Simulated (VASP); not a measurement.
A run of VASP 6.6.1:

Contents of INCAR:

```
ALGO = Fast ; EDIFF = 1E-6
EDIFFG = -0.01 ; ENCUT = 520
GGA = PS ; IBRION = 2
ISIF = 2 ; ISMEAR = 0
KPAR = 4 ; LASPH = T
LCHARG = F ; LREAL = F
LWAVE = F ; NELM = 100
NSW = 100 ; PREC = Accurate
SIGMA = 0.15
```

File KPOINTS:

```
k-points
0
Gamma
  12 12 4
```

Contents of POSCAR:

```
Al
1.0
    2.8194594708     -0.1018798804      0.0025087408
   -1.4979603000      2.6218658640      0.1585667386
    0.0082455963      0.6065544302     10.3567035854
Al
4
Direct
   -0.0736504727     -0.0327667877     -0.0026220650
    0.3407567718      0.6746271487      0.2501845285
    0.0368752766      0.0395416139      0.4955315423
    0.6960184242      0.3185980251      0.7569059943
```

Potentials or basis: VASP PAW PBE potentials, release 64 (Al).

Run with:

```bash
$ cat potpaw_PBE.64/Al/POTCAR > POTCAR
$ mpirun -np 4 vasp_std > vasp.out
```

Hardware: 4 MPI ranks on Oxide Virtual Turin-like Processor, with other jobs on the host.

Estimate the wall time of this run.

Run time: 24 min on 4 MPI ranks on Oxide Virtual Turin-like Processor, on a shared host, peak memory 0.32 GiB a rank. Counts: scf iterations 273, k points 292, ion steps 47.
